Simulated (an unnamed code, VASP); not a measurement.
# Two plane-wave programs on Ti8O17

```
Ti O
1.0
     4.64354    4.64354    0.00000
    -4.64354    4.64354    0.00000
     0.00000    0.00000    5.92737
Ti O
8 17
Direct
  0.01084 0.48696 0.96764
  0.49587 0.99898 0.96825
  0.00671 0.99916 0.22391
  0.51652 0.49621 0.22132
  0.01352 0.50334 0.46742
  0.51171 0.00251 0.47076
  0.99527 0.01392 0.71001
  0.51266 0.49804 0.71866
  0.22989 0.47682 0.29285
  0.71490 0.99996 0.27414
  0.01082 0.19740 0.01391
  0.50763 0.70723 0.02613
  0.92024 0.80685 0.97231
  0.51071 0.29414 0.02218
  0.30297 0.01570 0.28149
  0.81334 0.50550 0.26056
  0.21772 0.49102 0.77142
  0.70149 0.01462 0.76715
  0.99844 0.20342 0.49589
  0.51302 0.70762 0.52829
  0.00642 0.79419 0.53056
  0.51971 0.29639 0.51883
  0.29161 0.00534 0.77183
  0.80839 0.48327 0.76588
  0.11213 0.75744 0.08329
```

Alike in both runs: functional PBE; k mesh 1 × 1 × 1; occupations fermi-dirac, width 0.01 eV; no spin polarisation.

The unnamed code relaxed the structure, and its values are those at the end. VASP's run is a single point on that final structure, the one shown.

```csv
,VASP,unnamed code
version,VASP 6.6.1,unnamed code
potentials or method,"VASP PAW PBE potentials, release 64 (Ti_sv, O_h)",plane-wave PAW DFT
plane-wave cutoff (eV),1000,420
valence electrons in the cell,198,198
```

The unnamed code gave:

| Item | Value |
| --- | --- |
| rms of the force components (eV/Å) | 0.004 |

Q: Estimate VASP's values.

A: rms of the force components (eV/Å): 0.035.

With one functional, cell and mesh, what is left measures potentials, basis and numerics.

Time and hardware:

- unnamed code: 7 s of wall time on 8 threads of an Intel Xeon 6975P-C (Granite Rapids), started by `dft run input.yaml --threads 8 --pin off --max-ram 19783MiB --backend cpu --events-out ev --progress --plain --runs-dir out`.

Each time is that of a single run on a host shared with other jobs, which can slow it. The unnamed code's time covers its whole relaxation, of 20 steps. The unnamed code was a development build.
